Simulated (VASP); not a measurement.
# Hf3F: relaxation of the atoms with LDA

The system is Hf3F, a slab with vacuum.

```
CELL_PARAMETERS angstrom
2.98218 0.00000 0.00000
-0.99406 2.81163 0.00000
0.00000 0.00000 20.16788
ATOMIC_POSITIONS crystal
Hf 0.50000 0.50000 0.19834
Hf 0.00000 0.00000 0.31407
Hf 0.50000 0.50000 0.42979
F 0.66667 0.00000 0.50728
```

```yaml
Program: VASP 6.6.1
Task: relaxation of the atoms
Functional: LDA
Potentials_or_basis: VASP PAW LDA potentials, release 64 (Hf_pv, F)
Cutoff: 520 eV
k_mesh: 9 × 9 × 1
Occupations: gaussian, width 0.1 eV
Spin: no spin polarisation
Dipole_correction: yes
Atoms_held_fixed_from_0: "[0, 1, 2]"
Further_INCAR_settings: ALGO = Normal; EDIFF = 1e-07; NELMDL = -8; IBRION = 2; EDIFFG = -0.025; NSW = 36
Atoms_held_along_some_axes_from_0: atom 3 along a and b
```

The energy gained by relaxing is 19.8 meV/atom and the ionic steps are 3. The band gap on the k mesh is zero (an odd number of electrons rules out a gap without spin polarisation).

The path:
| step | energy change (eV) | largest force on free atoms (eV/Å) | pressure (GPa) |
| --- | --- | --- | --- |
| 1 | 0.0000 | 1.3882 | -0.91 |
| 2 | -0.0666 | 0.5812 | -0.24 |
| 3 | -0.0794 | 0.0037 | 0.26 |

Final structure:
```xyz
4
Lattice="2.9822 0.0000 0.0000 -0.9941 2.8116 0.0000 0.0000 0.0000 20.1679" Properties=species:S:1:pos:R:3 pbc="T T T"
Hf    0.9941    1.4058    4.0000
Hf    0.0000    0.0000    6.3341
Hf    0.9941    1.4058    8.6679
F     1.9881    0.0000   10.1207
```

Levels at points of the mesh, in eV from the Fermi level:
| k point | band 15 | band 16 | band 17 | band 18 | band 19 | band 20 | band 21 | band 22 |
| --- | --- | --- | --- | --- | --- | --- | --- | --- |
| (0.00, 0.00, 0.00) | -4.39 | -3.11 | -0.52 | 0.00 | 0.19 | 1.14 | 1.37 | 1.64 |

It took 15 min on 1 thread of Intel Xeon 8259CL, on a shared host, peak memory 0.32 GiB.

Caveat: spin-orbit coupling is left out, which moves the levels of the heavy elements.
